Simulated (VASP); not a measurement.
# MgS (F-43m) in VASP: further runs

Aim: see how the results for MgS move with the level of theory and the settings. Levels: PBEsol, HSE06. Tasks: single point.

Program: VASP 6.6.1. These are calculated values, not measurements. Logs are shortened: lines on timing, memory, paths and dates and some standing lists are left out, and cuts for length are marked.

## 1. The cell of the first run

The structure is cubic, space group F-43m (No. 216). Conventional cell: a = 5.666 Å, b = 5.666 Å, c = 5.666 Å, α = 90.00°, β = 90.00°, γ = 90.00°. S (site symmetry -43m) has 4 Mg at 2.45 Å within 3.2 Å. Within 3.2 Å of Mg (site symmetry -43m) lie 4 S at 2.45 Å.

## 2. Single point, PBEsol

INCAR

```
SYSTEM = MgS
ALGO = Normal
EDIFF = 1E-6
ENCUT = 600
GGA = PS
GGA_COMPAT = .FALSE.
ISIF = 2
ISMEAR = 0
LASPH = .TRUE.
LCHARG = .FALSE.
LREAL = .FALSE.
LWAVE = .FALSE.
NBANDS = 11
NELM = 120
PREC = Accurate
SIGMA = 0.01
```

KPOINTS

```
k-points
0
G
  6 6 6
  0 0 0
```

POSCAR

```
MgS
1.0
    0.0000000000      2.8331200468      2.8331200468
    2.8331200468      0.0000000000      2.8331200468
    2.8331200468      2.8331200468      0.0000000000
S Mg
1 1
Direct
    0.2500000000      0.2500000000      0.2500000000
    0.0000000000      0.0000000000      0.0000000000
```

Potentials or basis: VASP PAW PBE potentials, release 64 (S, Mg).

The run is started by

```console
> cat potpaw_PBE.64/S/POTCAR potpaw_PBE.64/Mg/POTCAR > POTCAR
> mpirun -np 1 vasp_std > vasp.out
```

OUTCAR:

```text
SYSTEM = MgS
   EDIFF = 1E-6
   ENCUT = 600
   GGA = PS
   ISIF = 2
   ISMEAR = 0
   LASPH = .TRUE.
   LREAL = .FALSE.
   NELM = 120
   PREC = Accurate

 ion  position               nearest neighbor table
   1  0.250  0.250  0.250-   2 2.45   2 2.45   2 2.45   2 2.45
   2  0.000  0.000  0.000-   1 2.45   1 2.45   1 2.45   1 2.45

  LATTYP: Found a face centered cubic cell.
 ALAT       =     5.6662400936

  Lattice vectors:

 A1 = (   0.0000000000,   2.8331200468,   2.8331200468)
 A2 = (   2.8331200468,   0.0000000000,   2.8331200468)
 A3 = (   2.8331200468,   2.8331200468,   0.0000000000)

Analysis of symmetry for initial positions (statically):
=====================================================================
 Subroutine PRICEL returns:
 Original cell was already a primitive cell.

 Routine SETGRP: Setting up the symmetry group for a
 face centered cubic supercell.

 Subroutine GETGRP returns: Found 24 space group operations
 (whereof 24 operations were pure point group operations)
 out of a pool of 48 trial point group operations.

The static configuration has the point symmetry T_d .

Analysis of symmetry for dynamics (positions and initial velocities):
=====================================================================
 Subroutine PRICEL returns:
 Original cell was already a primitive cell.

 Routine SETGRP: Setting up the symmetry group for a
 face centered cubic supercell.

 Subroutine GETGRP returns: Found 24 space group operations
 (whereof 24 operations were pure point group operations)
 out of a pool of 48 trial point group operations.

The dynamic configuration has the point symmetry T_d .

 Subroutine INISYM returns: Found 24 space group operations
 (whereof 24 operations are pure point group operations),
 and found     1 'primitive' translations

----------------------------------------------------------------------------------------

                                     Primitive cell

  volume of cell :      45.4805

  direct lattice vectors                    reciprocal lattice vectors
     0.000000000  2.833120047  2.833120047    -0.176483874  0.176483874  0.176483874
     2.833120047  0.000000000  2.833120047     0.176483874 -0.176483874  0.176483874
     2.833120047  2.833120047  0.000000000     0.176483874  0.176483874 -0.176483874

  length of vectors
     4.006636794  4.006636794  4.006636794     0.305679036  0.305679036  0.305679036

  position of ions in fractional coordinates (direct lattice)
     0.250000000  0.250000000  0.250000000
     0.000000000  0.000000000  0.000000000

  ion indices of the primitive-cell ions
   primitive index   ion index
                 1           1
                 2           2

----------------------------------------------------------------------------------------

 KPOINTS: k-points

Automatic generation of k-mesh.
 Grid dimensions read from file:
 generate k-points for:    6    6    6

 Generating k-lattice:

  Cartesian coordinates                     Fractional coordinates (reciprocal lattice)
    -0.029413979  0.029413979  0.029413979     0.166666667  0.000000000  0.000000000
     0.029413979 -0.029413979  0.029413979     0.000000000  0.166666667  0.000000000
     0.029413979  0.029413979 -0.029413979     0.000000000  0.000000000  0.166666667

  Length of vectors
     0.050946506  0.050946506  0.050946506

  Shift w.r.t. Gamma in fractional coordinates (k-lattice)
     0.000000000  0.000000000  0.000000000

 Subroutine IBZKPT returns following result:
 ===========================================

 Found     16 irreducible k-points:

 Following reciprocal coordinates:
            Coordinates               Weight
  0.000000  0.000000  0.000000      1.000000
  0.166667  0.000000  0.000000      8.000000
  0.333333  0.000000  0.000000      8.000000
  0.500000  0.000000  0.000000      4.000000
  0.166667  0.166667  0.000000      6.000000
  0.333333  0.166667  0.000000     24.000000
[... 8 lines left out ...]
 -0.333333  0.333333  0.166667     24.000000
 -0.333333  0.500000  0.166667     12.000000
   k-points           NKPTS =     16   k-points in BZ     NKDIM =     16   number of bands    NBANDS=     11
   number of dos      NEDOS =    301   number of ions     NIONS =      2
   total plane-waves  NPLWV =  32768
   dimension x,y,z NGX =    32 NGY =   32 NGZ =   32
   dimension x,y,z NGXF=    64 NGYF=   64 NGZF=   64
   ions per type =               1   1
   NGX,Y,Z   is equivalent  to a cutoff of  13.28, 13.28, 13.28 a.u.
   NGXF,Y,Z  is equivalent  to a cutoff of  26.56, 26.56, 26.56 a.u.
 SYSTEM =  MgS
   PREC   = accura    normal or accurate (medium, high low for compatibility)
   ISTART =      0    job   : 0-new  1-cont  2-samecut
   ICHARG =      2    charge: 1-file 2-atom 10-const
   ISPIN  =      1    spin polarized calculation?
   LNONCOLLINEAR =      F non collinear calculations
   LSORBIT =      F    spin-orbit coupling
   LASPH  =      T    aspherical Exc in radial PAW
   ENCUT  =  600.0 eV  44.10 Ry    6.64 a.u.   8.00  8.00  8.00*2*pi/ulx,y,z
   NELM   =    120;   NELMIN=  2; NELMDL= -5     # of ELM steps
   EDIFF  = 0.1E-05   stopping-criterion for ELM
   LREAL  =      F    real-space projection
   EDIFFG = 0.1E-04   stopping-criterion for IOM
   NSW    =      0    number of steps for IOM
   IBRION =     -1    ionic relax: 0-MD 1-quasi-New 2-CG
   NFREE  =      0    steps in history (QN), initial steepest desc. (CG)
   ISIF   =      2    stress and relaxation
   ISYM   =      2    0-nonsym 1-usesym 2-fastsym
   POTIM  = 0.5000    time-step for ionic-motion
   TEBEG  =    0.0;   TEEND  =   0.0 temperature during run
   PSTRESS=    0.0 pullay stress
   NELECT =       8.0000    total number of electrons
   NUPDOWN=      -1.0000    fix difference up-down
   EMIN   =  10.00;   EMAX   =-10.00  energy-range for DOS
   EFERMI =   0.00;   METHOD = LEGACY
   ISMEAR =     0;   SIGMA  =   0.01  broadening in eV -4-tet -1-fermi 0-gaus
   EFERMI_NEDOS =   21; number of points for ismear=-14 and -15
   IALGO  =     38    algorithm
   IMIX   =      4    mixing-type and parameters
     AMIX     =   0.40;   BMIX     =  1.00
     AMIX_MAG =   1.60;   BMIX_MAG =  1.00
  volume/ion in A,a.u.               =      22.74       153.46
  Fermi-wavevector in a.u.,A,eV,Ry     =   0.917269  1.733386 11.447692  0.841382
  Thomas-Fermi vector in A             =   2.042218
   LORBIT       =      0    0 simple, 1 ext, 2 COOP (PROOUT), +10 PAW based schemes
   GGA     = PS    functional components
   LHFCALC =     F    Hartree Fock is set to
   AEXX    =    0.0000 exact exchange contribution
   IVDW    =     0    specifies the selected vdW correction
   LEPSILON=     F    determine dielectric tensor
   LRPA    =     F    only Hartree local field effects (RPA)
 non-spin polarized calculation
 Gauss-broadening in eV      SIGMA  =   0.01
  energy-cutoff  :      600.00
  volume of cell :       45.48
 maximum number of plane-waves:      1527
   NGX = 17   NGY = 17   NGZ = 17

 number of electron       8.0000000 magnetization

 Free energy of the ion-electron system (eV)
  ---------------------------------------------------
  ext. energy  EPLUGINS =         0.00000000
  ---------------------------------------------------
  free energy    TOTEN  =        -8.91686914 eV

  energy without entropy =       -8.91686914  energy(sigma->0) =       -8.91686914

 E-fermi :   1.0290     XC(G=0):  -8.5676

 val. band max:        0.9873437032   @ k =   0.0000   0.0000   0.0000
 cond. band min:       4.2720202678   @ k =   0.0000   0.0000   0.0000
 fundamental gap:      3.2846765645
 Fermi energy:         1.0289961491

 k-point     1 :       0.0000    0.0000    0.0000
  band No.  band energies     occupation
      1     -10.2739      2.00000
      2       0.9873      2.00000
      3       0.9873      2.00000
      4       0.9873      2.00000
      5       4.2720      0.00000
      6       8.8537      0.00000
      7       8.8537      0.00000
      8       8.8537      0.00000
      9      11.7656      0.00000
     10      11.7656      0.00000
     11      14.5153      0.00000

 k-point     2 :       0.1667    0.0000    0.0000
  band No.  band energies     occupation
      1     -10.1210      2.00000
      2      -0.1070      2.00000
      3       0.8967      2.00000
      4       0.8967      2.00000
      5       5.2918      0.00000
      6       8.5893      0.00000
      7       9.1054      0.00000
      8       9.1054      0.00000
      9      11.1485      0.00000
     10      11.1485      0.00000
     11      13.5493      0.00000

 k-point     3 :       0.3333    0.0000    0.0000
  band No.  band energies     occupation
      1      -9.7788      2.00000
      2      -1.5747      2.00000
      3       0.7324      2.00000
      4       0.7324      2.00000
      5       5.9929      0.00000
      6       8.8173      0.00000
      7       8.8173      0.00000
      8       9.0093      0.00000
      9      12.1088      0.00000
     10      12.1088      0.00000
     11      12.9108      0.00000

 k-point     4 :       0.5000    0.0000    0.0000
  band No.  band energies     occupation
      1      -9.5839      2.00000
      2      -2.1886      2.00000
      3       0.6574      2.00000
      4       0.6574      2.00000
      5       5.9742      0.00000
      6       8.5249      0.00000
      7       8.5249      0.00000
      8       9.3997      0.00000
      9      13.6771      0.00000
     10      14.1359      0.00000
     11      14.1359      0.00000

 k-point     5 :       0.1667    0.1667    0.0000
  band No.  band energies     occupation
      1     -10.0704      2.00000
      2      -0.0826      2.00000
      3       0.6821      2.00000
      4       0.6821      2.00000
      5       5.6218      0.00000
      6       7.9860      0.00000
      7       9.5847      0.00000
      8       9.5847      0.00000
      9       9.6962      0.00000
     10      12.2349      0.00000
     11      15.5200      0.00000
[... 99 lines left out ...]
 k-point    13 :       0.5000    0.5000    0.0000
  band No.  band energies     occupation
      1      -9.3615      2.00000
      2      -1.8581      2.00000
      3      -0.0589      2.00000
      4      -0.0589      2.00000
      5       4.6990      0.00000
      6       6.5292      0.00000
      7      11.9940      0.00000
      8      13.1290      0.00000
      9      13.1290      0.00000
     10      14.8624      0.00000
     11      14.8937      0.00000

 k-point    14 :       0.5000    0.3333    0.1667
  band No.  band energies     occupation
      1      -9.5454      2.00000
      2      -1.4895      2.00000
      3      -0.3449      2.00000
      4       0.2833      2.00000
      5       6.5237      0.00000
      6       7.9745      0.00000
      7       8.3698      0.00000
      8      10.6910      0.00000
      9      11.5733      0.00000
     10      14.4209      0.00000
     11      15.2610      0.00000

 k-point    15 :      -0.3333    0.3333    0.1667
  band No.  band energies     occupation
      1      -9.4134      2.00000
      2      -1.5905      2.00000
      3      -0.7033      2.00000
      4       0.0772      2.00000
      5       6.6069      0.00000
      6       7.9085      0.00000
      7       9.3109      0.00000
      8      10.1783      0.00000
      9      12.1016      0.00000
     10      13.9076      0.00000
     11      15.2010      0.00000

 k-point    16 :      -0.3333    0.5000    0.1667
  band No.  band energies     occupation
      1      -9.3548      2.00000
      2      -1.5470      2.00000
      3      -0.5940      2.00000
      4      -0.2967      2.00000
      5       5.8114      0.00000
      6       7.7374      0.00000
      7      10.2522      0.00000
      8      10.2850      0.00000
      9      13.3736      0.00000
     10      14.7094      0.00000
     11      14.8321      0.00000

------------------------ aborting loop because EDIFF is reached ----------------------------------------

  FORCE on cell =-STRESS in cart. coord.  units (eV):
  Direction    XX          YY          ZZ          XY          YZ          ZX
  --------------------------------------------------------------------------------------
  -------------------------------------------------------------------------------------
  Total       -0.1437715     -0.1437715     -0.1437715      0.0000000      0.0000000      0.0000000
  in kB       -5.0647555     -5.0647555     -5.0647555      0.0000000      0.0000000      0.0000000
  external PRESSURE =      -5.0647555 kB  Pullay stress =       0.0000000 kB

 VOLUME and BASIS-vectors are now :
 -----------------------------------------------------------------------------
  energy-cutoff  :      600.00
  volume of cell :       45.48
      direct lattice vectors                 reciprocal lattice vectors
     0.000000000  2.833120047  2.833120047    -0.176483874  0.176483874  0.176483874
     2.833120047  0.000000000  2.833120047     0.176483874 -0.176483874  0.176483874
     2.833120047  2.833120047  0.000000000     0.176483874  0.176483874 -0.176483874

 POSITION                                       TOTAL-FORCE (eV/Angst)
 -----------------------------------------------------------------------------------
      1.41656      1.41656      1.41656         0.000000      0.000000      0.000000
      0.00000      0.00000      0.00000        -0.000000     -0.000000     -0.000000
 -----------------------------------------------------------------------------------
    total drift:                               -0.000000     -0.000000     -0.000000

  FREE ENERGIE OF THE ION-ELECTRON SYSTEM (eV)
  ---------------------------------------------------
  free  energy   TOTEN  =        -8.9168691446 eV

  energy  without entropy=       -8.9168691446  energy(sigma->0) =       -8.91686914
```

It took 8.9 s on 1 thread of Intel Xeon (Emerald Rapids), shared host; peak memory 0.17 GiB.

What came out:

```
Free energy            : -8.9169 eV
Pressure               : -0.5 GPa
Band gap on the k mesh : 3.28 eV
```

Levels at points of the mesh, in eV from the valence-band top:
| k point | band 1 | band 2 | band 3 | band 4 | band 5 | band 6 | band 7 | band 8 | band 9 |
| --- | --- | --- | --- | --- | --- | --- | --- | --- | --- |
| (0.00, 0.00, 0.00) | -11.26 | 0.00 | 0.00 | 0.00 | 3.28 | 7.87 | 7.87 | 7.87 | 10.78 |
| (0.50, 0.00, 0.00) | -10.57 | -3.18 | -0.33 | -0.33 | 4.99 | 7.54 | 7.54 | 8.41 | 12.69 |
| (0.50, 0.50, 0.00) | -10.35 | -2.85 | -1.05 | -1.05 | 3.71 | 5.54 | 11.01 | 12.14 | 12.14 |

Caveat: the PAW data sets were made with another functional, which shifts forces and pressure a little. A k mesh can miss the band edges.

(Part 1 of 2 ends here.)
